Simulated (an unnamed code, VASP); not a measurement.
CsSe in VASP and in the unnamed code

File INCAR:

```
  PREC = Accurate
  ENCUT = 600
  EDIFF = 1E-7
  ISMEAR = 0
  SIGMA = 0.1
  LREAL = False
  LASPH = True
  NELM = 80
  ALGO = Normal
  ISIF = 3
  LWAVE = False
  LCHARG = False
  GGA = PE
  IBRION = 2
  NSW = 90
  EDIFFG = -0.04
```

KPOINTS

```
Automatic mesh
0
Gamma
  6 6 4
```

File POSCAR:

```
CsSe
1.0
    5.1557425901      0.0000000000      0.0000000000
   -2.5778712950      4.4650040584      0.0000000000
    0.0000000000      0.0000000000      7.1089930639
Cs Se
2 2
Direct
    0.0000000000      0.0000000000      0.3206478072
    0.0000000000      0.0000000000      0.8206478072
    0.6666666667      0.3333333333      0.2500000000
    0.3333333333      0.6666666667      0.7500000000
```

Input for the unnamed code:

```yaml
crystal:
  lattice:
    - [5.1557425901, 0.0, 0.0]
    - [-2.577871295, 4.4650040584, 0.0]
    - [0.0, 0.0, 7.1089930639]
  atoms:
    - { symbol: Cs, position: [0.0, 0.0, 0.3206478072] }
    - { symbol: Cs, position: [0.0, 0.0, 0.8206478072] }
    - { symbol: Se, position: [0.6666666667, 0.3333333333, 0.25] }
    - { symbol: Se, position: [0.3333333333, 0.6666666667, 0.75] }
basis:
  ecutwfc: 420
kpoints:
  mp_grid: { grid: [6, 6, 4] }
hamiltonian:
  xc: pbe
scf:
  occupations: { method: gaussian, width: 0.1 }
  lower_state_search: "off"
output:
  forces: true
  stress: true
  eigenvalues: true
relax:
  adjacent_minimum: "off"
  f_tol: 0.04
  max_steps: 70
  cell: { stress_tol: 0.4 }
```

Alike in both runs: task relaxation of cell and atoms; functional PBE; k mesh 6 × 6 × 4; occupations gaussian, width 0.1 eV; no spin polarisation.

|  | VASP | unnamed code |
| --- | --- | --- |
| version | VASP 6.6.1 | unnamed code |
| potentials or method | VASP PAW PBE potentials, release 64 (Cs_sv, Se) | scalar-relativistic, plane waves, PAW |
| plane-wave cutoff (eV) | 600 | 420 |
| valence electrons in the cell | 30 | 50 |

|  | VASP | unnamed code | unnamed code less VASP |
| --- | --- | --- | --- |
| gap on the k mesh at the Fermi level, each at its own relaxed structure (eV) | none | none | - |
| relaxed volume (Å³/atom) | 49.27 | 48.18 | -1.093 |
| relaxed length of the cell vector where the two differ most in proportion (Å) | 9.159 | 9.745 | +0.5857 |

A gap of «none» marks a metal or a gap that the smearing closes. One of these differences is far larger than is usual between the two programs; its cause wasn't traced. VASP's potentials hold 30 valence electrons a cell and the unnamed code's 50, so a difference there can come from the potentials and not from the codes.

Spin-orbit coupling is off throughout. Noted on VASP's run: the volume moved by over 15 %.

Cost of the runs:

|  | VASP | unnamed code |
| --- | --- | --- |
| wall time | not given | 188 s |
| run on | 1 core | 1 thread |
| processor | AMD EPYC 9R45 (Zen 5) | Arm Neoverse V1 |
| launch command | `mpirun -np 1 vasp_std > vasp.out` | `dft run input.yaml --threads 1 --pin off --max-ram 2560MiB --backend cpu --events-out ev --progress --plain --runs-dir out` |

Each time is that of a single run on a host shared with other jobs, which can slow it. The unnamed code's time covers its whole relaxation, of 13 steps. The unnamed code was a development build.
